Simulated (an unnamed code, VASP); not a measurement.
Two plane-wave programs on Pd

```
CELL_PARAMETERS angstrom
0.00000 2.91704 2.91704
2.91704 0.00000 2.91704
2.91704 2.91704 0.00000
ATOMIC_POSITIONS crystal
Pd 0.12500 0.12500 0.12500
Pd 0.87500 0.87500 0.87500
```

Alike in both runs: task single point; functional LDA; k mesh 11 × 11 × 11; occupations fermi-dirac, width 0.05 eV; collinear spin.

|  | VASP | unnamed code |
| --- | --- | --- |
| version | VASP 6.6.1 | unnamed code |
| potentials or method | VASP PAW LDA potentials, release 64 (Pd), cutoff 520 eV | plane waves (420 eV) with PAW, scalar-relativistic |
| valence electrons in the cell | 20 | 36 |

The unnamed code gave:

- pressure (GPa): -8.0
- net moment per atom (μB): 0.45
- size of the moment on the site where the two differ most (μB): 0.43

Question: What did VASP give for the same quantities?

Answer: Pressure (GPa): -8.1; net moment per atom (μB): 0.42; size of the moment on the site where the two differ most (μB): 0.41.

LDA's correlation is that of Perdew and Zunger in VASP and of Perdew and Wang (1992) in the unnamed code. Site moments also hang on the region over which each program counts them. VASP's potentials hold 20 valence electrons a cell and the unnamed code's 36, so a difference there can come from the potentials and not from the codes. The unnamed code's warnings: stability check not made.
